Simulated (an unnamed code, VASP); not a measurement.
## PtSe2 in VASP and in the unnamed code

File INCAR:

```
ALGO = Normal ; EDIFF = 1E-6
ENCUT = 500 ; GGA = PE
GGA_COMPAT = F ; ISIF = 2
ISMEAR = 0 ; IVDW = 12
LASPH = T ; LCHARG = F
LREAL = F ; LWAVE = F
NBANDS = 31 ; NELM = 120
PREC = Accurate ; SIGMA = 0.15
```

Contents of KPOINTS:

```
k-points
0
Gamma
  10 8 6
```

File POSCAR:

```
PtSe2
1.0
   -3.7715031148      0.0000000000      0.0000000000
    0.0000000000      0.0000000000     -4.8219239346
    0.0000000000     -6.5324350157      0.0000000000
Pt Se
2 4
Direct
    0.0000000000      0.0303461602     -0.0021510389
    0.5000000000     -0.0303461602      0.5021510389
    0.5000000000      0.7463346683      0.1531984896
    0.0000000000      0.7226231123      0.6801348438
    0.0000000000      0.2536653317      0.3468015104
    0.5000000000      0.2773768877      0.8198651562
```

Input for the unnamed code:

```yaml
crystal:
  lattice:
    - [-3.7715031148, 0.0, 0.0]
    - [0.0, 0.0, -4.8219239346]
    - [0.0, -6.5324350157, 0.0]
  atoms:
    - { symbol: Pt, position: [0.0, 0.0303461602, -0.0021510389] }
    - { symbol: Pt, position: [0.5, -0.0303461602, 0.5021510389] }
    - { symbol: Se, position: [0.5, 0.7463346683, 0.1531984896] }
    - { symbol: Se, position: [0.0, 0.7226231123, 0.6801348438] }
    - { symbol: Se, position: [0.0, 0.2536653317, 0.3468015104] }
    - { symbol: Se, position: [0.5, 0.2773768877, 0.8198651562] }
basis:
  ecutwfc: 420
kpoints:
  mp_grid: { grid: [10, 8, 6] }
hamiltonian:
  xc: pbe
  pseudopotentials: { kind: paw, paw: { folder: soft_1 } }
  dispersion: d3bj
scf:
  occupations: { method: gaussian, width: 0.15 }
output:
  forces: true
  stress: true
  eigenvalues: true
```

Change from the starting cell: mode 4 frozen in at -0.147 Å and mode 14 at +0.000 Å (largest displacements).

Alike in both runs: task single point; functional PBE; dispersion D3(BJ); k mesh 10 × 8 × 6; occupations gaussian, width 0.15 eV; no spin polarisation.

```csv
,VASP,unnamed code
version,VASP 6.6.1,unnamed code
potentials or method,"VASP PAW PBE potentials, release 64 (Pt, Se)","scalar-relativistic, plane waves, PAW"
plane-wave cutoff (eV),500,420
valence electrons in the cell,44,100
```

|  | VASP | unnamed code | unnamed code less VASP |
| --- | --- | --- | --- |
| gap on the k mesh at the Fermi level (eV) | none | none | - |
| pressure (GPa) | 0.0 | 0.0 | +0.01 |
| traceless stress, the component that is largest in VASP (GPa) | -0.12 | -0.12 | +0.001 |
| rms of the force components (eV/Å) | 0.374 | 0.375 | +0.0010 |

Atom by atom the forces differ by 0.003 eV/Å (rms over components). A gap of «none» marks a metal or a gap that the smearing closes. VASP's potentials hold 44 valence electrons a cell and the unnamed code's 100, so a difference there can come from the potentials and not from the codes.

Spin-orbit coupling is off throughout.

Run times:

|  | VASP | unnamed code |
| --- | --- | --- |
| wall time | not given | 71 s |
| run on | 1 core | 2 threads |
| processor | virtual AMD Turin | Arm Neoverse N1 |
| launch command | `mpirun -np 1 vasp_std > vasp.out` | `dft run input.yaml --threads 2 --pin off --max-ram 4096MiB --backend cpu --events-out ev --progress --plain --runs-dir out` |

Each time is that of a single run on a shared host, so it is rough. A time includes anything else that the run computed. The unnamed code was a development build.
